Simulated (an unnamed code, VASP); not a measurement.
# Y2WC6 in VASP and in the unnamed code

```
Y W C
1.0
     0.00000    4.35519    4.35519
     4.35519    0.00000    4.35519
     4.35519    4.35519    0.00000
Y W C
2 1 6
Direct
  0.25000 0.25000 0.25000
  0.75000 0.75000 0.75000
  0.50000 0.50000 0.50000
  0.50000 0.00000 0.00000
  0.00000 0.50000 0.50000
  0.00000 0.50000 0.00000
  0.50000 0.00000 0.50000
  0.00000 0.00000 0.50000
  0.50000 0.50000 0.00000
```

Alike in both runs: functional PBE; k mesh 8 × 8 × 8; occupations gaussian, width 0.1 eV; no spin polarisation.

The unnamed code relaxed the structure, and its values are those at the end. VASP's run is a single point on that final structure, the one shown.

```csv
,VASP,unnamed code
version,VASP 6.6.1,unnamed code
potentials or method,"VASP PAW PBE potentials, release 64 (Y_sv, W_sv, C)","scalar-relativistic, plane waves, PAW"
plane-wave cutoff (eV),520,420
valence electrons in the cell,60,60
```

|  | VASP | unnamed code | unnamed code less VASP |
| --- | --- | --- | --- |
| gap on the k mesh at the Fermi level (eV) | none | none | - |
| pressure (GPa) | -0.1 | 0.0 | +0.14 |

A gap of «none» marks a metal or a gap that the smearing closes.

Neither program's run includes spin-orbit coupling.

How long it took:

|  | VASP | unnamed code |
| --- | --- | --- |
| wall time | not given | 24 s |
| run on | 1 core | 1 thread |
| processor | Intel Xeon 6975P-C (Granite Rapids) | Arm Neoverse V2 |
| launch command | `mpirun -np 1 vasp_std > vasp.out` | `dft run input.yaml --threads 1 --pin off --max-ram 2048MiB --backend cpu --events-out ev --progress --plain --runs-dir out` |

Each run was timed once on a shared host, so it is rough. The unnamed code's time covers its whole relaxation, of 3 steps. The unnamed code was a development build. These times show the scale of the cost.
